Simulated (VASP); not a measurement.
# Mn (P6_3/mmc) in VASP: a series of runs, part 2 of 2

VASP 6.6.1.

### Step 3. Relaxation of shape and atoms at fixed volume, PBE (10.06 Å³/atom)

This run uses another cell than the first one, of 10.06 Å³/atom.

File INCAR:

```
SYSTEM = Mn
ALGO = Fast ; EDIFF = 1E-6
EDIFFG = -0.01 ; ENCUT = 600
GGA = PE ; IBRION = 2
ISIF = 4 ; ISMEAR = 0
LASPH = .True. ; LCHARG = .False.
LREAL = .False. ; LWAVE = .False.
NELM = 100 ; NSW = 50
PREC = Accurate ; SIGMA = 0.1
```

File KPOINTS:

```
k-points
0
Gamma
  21 21 10
  0 0 0
```

File POSCAR:

```
Mn
1.0
    2.4306104356      0.0000000000      0.0000000000
   -1.2153052178      2.1049703839      0.0000000000
    0.0000000000      0.0000000000      3.9335980484
Mn
2
Direct
    0.6666666667      0.3333333333      0.7500000000
    0.3333333333      0.6666666667      0.2500000000
```

Potentials or basis: VASP PAW PBE potentials, release 64 (Mn_pv).

On the command line:

```console
$ cat potpaw_PBE.64/Mn_pv/POTCAR > POTCAR
$ mpirun -np 1 vasp_std > vasp.out
```

OUTCAR:

```text
SYSTEM = Mn
   EDIFF = 1E-6
   EDIFFG = -0.01
   ENCUT = 600
   GGA = PE
   IBRION = 2
   ISIF = 4
   ISMEAR = 0
   LASPH = .True.
   LREAL = .False.
   NELM = 100
   NSW = 50
   PREC = Accurate

 ion  position               nearest neighbor table
   1  0.667  0.333  0.750-   2 2.42   2 2.42   2 2.42   2 2.42   2 2.42   2 2.42
   2  0.333  0.667  0.250-   1 2.42   1 2.42   1 2.42   1 2.42   1 2.42   1 2.42

  LATTYP: Found a hexagonal cell.
 ALAT       =     2.4306104356
 C/A-ratio  =     1.6183580844

  Lattice vectors:

 A1 = (   2.4306104356,   0.0000000000,   0.0000000000)
 A2 = (  -1.2153052178,   2.1049703839,   0.0000000000)
 A3 = (   0.0000000000,   0.0000000000,   3.9335980484)

Analysis of symmetry for initial positions (statically):
=====================================================================
 Subroutine PRICEL returns:
 Original cell was already a primitive cell.

 Routine SETGRP: Setting up the symmetry group for a
 hexagonal supercell.

 Subroutine GETGRP returns: Found 24 space group operations
 (whereof 12 operations were pure point group operations)
 out of a pool of 24 trial point group operations.

The static configuration has the point symmetry D_3d.
 The point group associated with its full space group is D_6h.

Analysis of symmetry for dynamics (positions and initial velocities):
=====================================================================
 Subroutine PRICEL returns:
 Original cell was already a primitive cell.

 Routine SETGRP: Setting up the symmetry group for a
 hexagonal supercell.

[... 170 lines left out ...]
  energy-cutoff  :      600.00
  volume of cell :       20.13
      direct lattice vectors                 reciprocal lattice vectors
     2.430610436  0.000000000  0.000000000     0.411419282  0.237533033  0.000000000
    -1.215305218  2.104970384  0.000000000     0.000000000  0.475066066  0.000000000
     0.000000000  0.000000000  3.933598048     0.000000000  0.000000000  0.254220179

 POSITION                                       TOTAL-FORCE (eV/Angst)
 -----------------------------------------------------------------------------------
      1.21531      0.70166      2.95020        -0.000000     -0.000000      0.000000
     -0.00000      1.40331      0.98340         0.000000      0.000000      0.000000
 -----------------------------------------------------------------------------------
    total drift:                                0.000000     -0.000000      0.000000

  FREE ENERGIE OF THE ION-ELECTRON SYSTEM (eV)
  ---------------------------------------------------
  free  energy   TOTEN  =       -17.8192451649 eV

  energy  without entropy=      -17.8053739760  energy(sigma->0) =      -17.81230957

--------------------------------------- Ionic step        2  -------------------------------------------

 number of electron      25.9999988 magnetization

 Free energy of the ion-electron system (eV)
  ---------------------------------------------------
  ext. energy  EPLUGINS =         0.00000000
  ---------------------------------------------------
  free energy    TOTEN  =       -17.81925223 eV

  energy without entropy =      -17.80537857  energy(sigma->0) =      -17.81231540

 E-fermi :  11.3214     XC(G=0): -14.4206

 val. band max:       11.3213407374   @ k =   0.1429   0.0952   0.2000
 cond. band min:      11.3232433213   @ k =   0.1429   0.1429   0.1000
 fundamental gap:      0.0019025839
 Fermi energy:        11.3214252864

 k-point     1 :       0.0000    0.0000    0.0000
  band No.  band energies     occupation
      1     -37.0676      2.00000
      2     -36.2470      2.00000
      3     -36.2470      2.00000
      4     -36.1191      2.00000
      5     -36.1191      2.00000
      6     -36.1075      2.00000
[... 457 lines left out ...]
      4     -36.3383      2.00000
      5     -36.1971      2.00000
      6     -36.1827      2.00000
[... 9 lines left out ...]
     16      12.2659      0.00000
     17      13.3057      0.00000

 [... further k-points ...]
[... 5 lines left out ...]
  --------------------------------------------------------------------------------------
  -------------------------------------------------------------------------------------
  Total        2.4839207      2.4839207      2.4852173      0.0000000      0.0000000      0.0000000
  in kB      197.7411175    197.7411175    197.8443385      0.0000000      0.0000000      0.0000000
  external PRESSURE =     197.7755245 kB  Pullay stress =       0.0000000 kB

 VOLUME and BASIS-vectors are now :
 -----------------------------------------------------------------------------
  energy-cutoff  :      600.00
  volume of cell :       20.13
      direct lattice vectors                 reciprocal lattice vectors
     2.431292962 -0.000000000  0.000000000     0.411303786  0.237466352  0.000000000
    -1.215646481  2.105561469 -0.000000000     0.000000000  0.474932703  0.000000000
    -0.000000000  0.000000000  3.931389834    -0.000000000  0.000000000  0.254362971

 POSITION                                       TOTAL-FORCE (eV/Angst)
 -----------------------------------------------------------------------------------
      1.21565      0.70185      2.94854        -0.000000      0.000000      0.000000
     -0.00000      1.40371      0.98285         0.000000     -0.000000     -0.000000
 -----------------------------------------------------------------------------------
    total drift:                                0.000000     -0.000000      0.000000

  FREE ENERGIE OF THE ION-ELECTRON SYSTEM (eV)
  ---------------------------------------------------
  free  energy   TOTEN  =       -17.8192522267 eV

  energy  without entropy=      -17.8053785706  energy(sigma->0) =      -17.81231540

 reached required accuracy - stopping structural energy minimisation
```

CONTCAR:

```text
Mn
   1.00000000000000
     2.4312929620148869   -0.0000000000000000    0.0000000000000000
    -1.2156464810074434    2.1055614691100488   -0.0000000000000000
    -0.0000000000000000    0.0000000000000000    3.9313898342831020
  Mn
     2
Direct
     0.6666666667000030    0.3333333332999970    0.7500000000000000
     0.3333333332999970    0.6666666667000030    0.2500000000000000

  0.00000000E+00  0.00000000E+00  0.00000000E+00
  0.00000000E+00  0.00000000E+00  0.00000000E+00
```

Run time: 83 s. Hardware: 1 thread of AMD EPYC 9R45 (Zen 5), shared host; peak memory 0.19 GiB.

Results:

| Item | Value |
| --- | --- |
| Free energy | -17.8193 eV |
| Energy gained by relaxing | 0.0 meV/atom |
| Ionic steps | 2 |
| Pressure after relaxing | 19.8 GPa |
| Band gap on the k mesh | zero (bands 13 and 14 overlap by 2.37 eV) |

Final structure:
```
CELL_PARAMETERS angstrom
2.43129 0.00000 0.00000
-1.21565 2.10556 0.00000
0.00000 0.00000 3.93139
ATOMIC_POSITIONS crystal
Mn 0.66667 0.33333 0.75000
Mn 0.33333 0.66667 0.25000
```

Levels at points of the mesh, in eV from the Fermi level:
| k point | band 9 | band 10 | band 11 | band 12 | band 13 | band 14 | band 15 | band 16 | band 17 |
| --- | --- | --- | --- | --- | --- | --- | --- | --- | --- |
| (0.00, 0.00, 0.00) | -1.06 | -1.05 | -1.05 | -0.52 | -0.52 | 0.04 | 0.04 | 0.86 | 1.76 |
| (0.00, 0.00, 0.50) | -1.66 | -1.66 | -1.13 | -1.13 | -1.13 | -1.13 | 1.30 | 1.30 | 1.30 |

Caveat: the run has no spin polarisation.

### Step 4. Relaxation of shape and atoms at fixed volume, PBE (10.38 Å³/atom)

This run uses another cell than the first one, of 10.38 Å³/atom.

Edit INCAR of step 3 so:

```diff
@@ -7,3 +7,3 @@
 LREAL = .False. ; LWAVE = .False.
-NELM = 100 ; NSW = 50
+NELM = 60 ; NSW = 50
 PREC = Accurate ; SIGMA = 0.1
```

KPOINTS is that of step 3.

File POSCAR:

```
Mn
1.0
    2.4561976889      0.0000000000      0.0000000000
   -1.2280988444      2.1271295953      0.0000000000
    0.0000000000      0.0000000000      3.9750073867
Mn
2
Direct
    0.6666666667      0.3333333333      0.7500000000
    0.3333333333      0.6666666667      0.2500000000
```

On the command line:

```console
$ cat potpaw_PBE.64/Mn_pv/POTCAR > POTCAR
$ mpirun -np 1 vasp_std > vasp.out
```

It took 58 s on 1 thread of AMD EPYC 9R45 (Zen 5), shared host; peak memory 0.19 GiB.

The run converged. Its results:

| Quantity | Value |
| --- | --- |
| Free energy | -17.8768 eV |
| Pressure after relaxing | 9.0 GPa |
| Band gap on the k mesh | zero (bands 13 and 14 overlap by 2.26 eV) |

Stress tensor (GPa, compression positive):
```
9.03 0.00 0.00
0.00 9.03 0.00
0.00 0.00 8.80
```

Final structure:
```
CELL_PARAMETERS angstrom
2.45620 0.00000 0.00000
-1.22810 2.12713 0.00000
0.00000 0.00000 3.97501
ATOMIC_POSITIONS crystal
Mn 0.66667 0.33333 0.75000
Mn 0.33333 0.66667 0.25000
```

Levels at points of the mesh, in eV from the Fermi level:
| k point | band 10 | band 11 | band 12 | band 13 | band 14 | band 15 | band 16 | band 17 |
| --- | --- | --- | --- | --- | --- | --- | --- | --- |
| (0.00, 0.00, 0.00) | -0.99 | -0.99 | -0.50 | -0.50 | 0.05 | 0.05 | 0.79 | 1.69 |
| (0.00, 0.00, 0.50) | -1.60 | -1.08 | -1.08 | -1.08 | -1.08 | 1.25 | 1.25 | 1.25 |

Caveat: the run has no spin polarisation. Spin polarisation is off, so any magnetic state and its effect on volume and gap are missing.

### Step 5. Summary

```csv
cell,gap on the mesh (eV),pressure (GPa)
"relaxed from a = 2.404, b = 2.404, c = 3.891 Å, angles 90.0, 90.0, 120.0°, 2 atoms",none,32.5
"relaxed from a = 2.431, b = 2.431, c = 3.934 Å, angles 90.0, 90.0, 120.0°, 2 atoms",none,19.8
"relaxed from a = 2.456, b = 2.456, c = 3.975 Å, angles 90.0, 90.0, 120.0°, 2 atoms",none,9.0
```

Alike in all rows: task relaxation of shape and atoms at fixed volume; level PBE; potentials or basis VASP PAW PBE potentials, release 64 (Mn_pv); no spin polarisation; k mesh 21 × 21 × 10; cutoff (eV) 600; smearing gaussian 0.1 eV.

Caveats: the run has no spin polarisation.

Total energies depend on the potentials used, so only differences within one code and one set of settings carry meaning.
